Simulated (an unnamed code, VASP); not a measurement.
# One calculation of C, two programs

File INCAR:

```
ALGO     = Normal         # electronic algorithm
EDIFF    = 1E-6           # SCF threshold, eV
ENCUT    = 600            # plane-wave cutoff, eV
GGA      = PS             # functional
GGA_COMPAT= False        
ISIF     = 2              # what is computed and relaxed
ISMEAR   = -1             # smearing method
LASPH    = True           # aspherical terms in the spheres
LCHARG   = False          # write CHGCAR
LREAL    = False          # projectors in reciprocal space
LWAVE    = False          # write WAVECAR
NBANDS   = 16             # bands
NELM     = 120            # most SCF steps
PREC     = Accurate       # precision mode
SIGMA    = 0.1            # smearing width, eV
```

KPOINTS

```
k-points
0
Gamma
  16 16 5
```

Contents of POSCAR:

```
C
1.0
    1.2280480000     -2.1270620000      0.0000000000
    1.2280480000      2.1270620000      0.0000000000
    0.0000000000      0.0000000000      7.1732680000
C
4
Direct
    0.0833790000      0.9166210000      0.7531380000
    0.5833790000      0.4166210000      0.2468620000
    0.9166210000      0.0833790000      0.2468620000
    0.4166210000      0.5833790000      0.7531380000
```

Input for the unnamed code:

```yaml
crystal:
  lattice:
    - [1.228048, -2.127062, 0.0]
    - [1.228048, 2.127062, 0.0]
    - [0.0, 0.0, 7.173268]
  atoms:
    - { symbol: C, position: [0.083379, 0.916621, 0.753138] }
    - { symbol: C, position: [0.583379, 0.416621, 0.246862] }
    - { symbol: C, position: [0.916621, 0.083379, 0.246862] }
    - { symbol: C, position: [0.416621, 0.583379, 0.753138] }
basis:
  ecutwfc: 420.0
kpoints:
  mp_grid:
    grid: [16, 16, 5]
hamiltonian:
  xc: pbesol
scf:
  occupations:
    method: fermi_dirac
output:
  stress: true
```

Alike in both runs: task single point; functional PBEsol; k mesh 16 × 16 × 5; no spin polarisation.

|  | VASP | unnamed code |
| --- | --- | --- |
| version | VASP 6.6.1 | unnamed code |
| potentials or method | VASP PAW PBE potentials, release 64 (C), cutoff 600 eV | plane waves, PAW |
| occupations | fermi-dirac, width 0.1 eV | fermi-dirac |
| valence electrons in the cell | 16 | 16 |

The unnamed code gave:

| Quantity | Value |
| --- | --- |
| pressure (GPa) | 1.0 |
| traceless stress, the component that is largest in VASP (GPa) | -0.62 |

**Question.** Estimate VASP's values.

**Answer.** Pressure (GPa): 1.2; traceless stress, the component that is largest in VASP (GPa): -1.15.

VASP's potentials were made for PBE, not for PBEsol.
